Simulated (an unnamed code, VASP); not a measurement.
# One calculation of BaTlH5, two programs

```xyz
7
Lattice="3.9880 0.0000 0.0000 0.0000 3.9880 0.0000 0.0000 0.0000 6.5021" Properties=species:S:1:pos:R:3 pbc="T T T"
Ba    0.0000    0.0000    0.0000
Tl    0.0000    0.0000    3.2510
H     1.9940    1.9940    0.0000
H     1.9940    0.0000    1.9811
H     0.0000    1.9940    1.9811
H     1.9940    0.0000    4.5209
H     0.0000    1.9940    4.5209
```

Change from the starting cell: species swapped into the YbIn5Co type (P4/mmm, No. 123).

Alike in both runs: task relaxation of cell and atoms; functional PBE; k mesh 10 × 10 × 6; occupations gaussian, width 0.1 eV; no spin polarisation.

|  | VASP | unnamed code |
| --- | --- | --- |
| version | VASP 6.6.1 | unnamed code |
| potentials or method | VASP PAW PBE potentials, release 64 (Ba_sv, Tl_d, H) | scalar-relativistic, plane waves, PAW |
| plane-wave cutoff (eV) | 600 | 420 |
| valence electrons in the cell | 28 | 28 |

|  | VASP | unnamed code | unnamed code less VASP |
| --- | --- | --- | --- |
| gap on the k mesh at the Fermi level, each at its own relaxed structure (eV) | none | none | - |
| relaxed volume (Å³/atom) | 13.84 | 13.66 | -0.180 |
| relaxed length of the cell vector where the two differ most in proportion (Å) | 3.720 | 3.699 | -0.0209 |

A gap of «none» marks a metal or a gap that the smearing closes.

Spin-orbit coupling is off throughout.

Cost of the runs:

- unnamed code: 207 s of wall time on 1 thread of an Arm Neoverse N1, started by `dft run input.yaml --threads 1 --pin off --max-ram 2048MiB --backend cpu --events-out ev --progress --plain --runs-dir out`.

Each run was timed once on a shared host, so it is rough. The unnamed code's time covers its whole relaxation, of 9 steps. The unnamed code was a development build.
